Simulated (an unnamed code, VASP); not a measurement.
# CdO in VASP and in the unnamed code

```
Cd O
1.0
     0.00000    2.34950    2.34950
     2.34950    0.00000    2.34950
     2.34950    2.34950    0.00000
Cd O
1 1
Direct
  0.00000 0.00000 0.00000
  0.51000 0.50000 0.50000
```

Alike in both runs: task single point; functional PBEsol; k mesh 5 × 5 × 5; occupations fermi-dirac, width 0.05 eV; no spin polarisation.

```csv
,VASP,unnamed code
version,VASP 6.6.1,unnamed code
potentials or method,"VASP PAW PBE potentials, release 64 (Cd, O)","plane waves, PAW"
plane-wave cutoff (eV),600,420
valence electrons in the cell,18,26
```

The unnamed code gave:

```
gap on the k mesh at the Fermi level (eV) : none
rms of the force components (eV/Å)        : 0.061
```

Task: What did VASP give for the same quantities?

Result: gap on the k mesh at the Fermi level (eV): none; rms of the force components (eV/Å): 0.069.

VASP's potentials were made for PBE, not for PBEsol. Atom by atom the forces differ by 0.008 eV/Å (rms over components). A gap of «none» marks a metal or a gap that the smearing closes. VASP's potentials hold 18 valence electrons a cell and the unnamed code's 26, so a difference there can come from the potentials and not from the codes.

The k mesh is coarse, so the values compare programs but aren't converged.
